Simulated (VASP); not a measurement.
Runs of VASP 6.6.1 on BeGa2. The structure is that of space group P6/mmm (No. 191), or close to it. The cells are those of the table. 

```csv
task,cell,k mesh,cutoff (eV),gap on the mesh (eV),pressure (GPa),relaxed volume (Å³/atom)
single point,"a = 4.404, b = 4.404, c = 2.777 Å, angles 90.0, 90.0, 120.0°, 3 atoms",6 × 6 × 6,520,none,0.1,-
single point,"a = 4.281, b = 4.281, c = 2.722 Å, angles 90.0, 90.0, 120.0°, 3 atoms",6 × 6 × 6,520,none,(a),-
relaxation of cell and atoms,"relaxed from a = 4.281, b = 4.281, c = 2.722 Å, angles 90.0, 90.0, 120.0°, 3 atoms",6 × 6 × 6,600,none,-0.1,15.59
single point,"a = 4.547, b = 4.547, c = 2.607 Å, angles 90.0, 90.0, 120.0°, 3 atoms",12 × 12 × 16,520,none,0.2,-
relaxation of cell and atoms,"relaxed from a = 4.404, b = 4.404, c = 2.777 Å, angles 90.0, 90.0, 120.0°, 3 atoms",12 × 12 × 16,600,none,0.0,15.59
```

Alike in all rows: level PBE; potentials or basis VASP PAW PBE potentials, release 64 (Be, Ga_d); no spin polarisation; smearing gaussian 0.1 eV.

Problem. Fill in the values left out.

Solution. (a) 6.4.

Caveats: some runs use coarse meshes.

A k mesh can miss the band edges, and the runs leave out spin-orbit coupling on Ga.

A gap of «none» marks levels without a gap at the run's occupations.

Wall time of the runs with 3 atoms in the input: PBE single point (3 runs), 7 to 51 s each; PBE cell relaxation (2 runs), 42 s to 3.4 min each. They ran on one MPI rank of Intel Xeon 6975P-C (Granite Rapids). Launch command: `mpirun -np 1 vasp_std > vasp.out`. The times give a sense of scale, and aren't a controlled comparison. The hosts were shared with other jobs, which can slow a run.
